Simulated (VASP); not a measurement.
## CdS: single point with r2SCAN

CdS:

```xyz
4
Lattice="4.1650 0.0000 0.0000 -2.0825 3.6070 0.0000 0.0000 0.0000 6.7673" Properties=species:S:1:pos:R:3 pbc="T T T"
Cd    0.0000    2.4047    0.0003
Cd    2.0825    1.2023    3.3839
S     0.0000    2.4047    2.5510
S     2.0825    1.2023    5.9346
```

```
Program             : VASP 6.6.1
Task                : single point
Functional          : r2SCAN
Potentials or basis : VASP PAW PBE potentials, release 64 (Cd, S)
Cutoff              : 550 eV
k mesh              : 6 × 6 × 4
Occupations         : gaussian, width 0.02 eV
Spin                : no spin polarisation
```

| Item | Value |
| --- | --- |
| Pressure | 0.3 GPa |
| Band gap on the k mesh | 1.63 eV |

Levels at points of the mesh, in eV from the valence-band top:
```
           k point  band 16  band 17  band 18  band 19  band 20  band 21
(0.00, 0.00, 0.00)    -0.04     0.00     0.00     1.63     3.22     6.99
(0.50, 0.00, 0.00)    -1.85    -1.26    -0.74     4.15     4.25     5.43
(0.00, 0.00, 0.50)    -0.38    -0.38    -0.38     3.26     3.26     6.62
(0.50, 0.00, 0.50)    -1.33    -1.30    -1.30     3.87     3.87     5.79
```

Wall time 3.2 min on 1 thread of Intel Xeon 8481C, on a shared host, peak memory 0.26 GiB.

Caveat: the PAW data sets were made with another functional, which shifts forces and pressure a little.
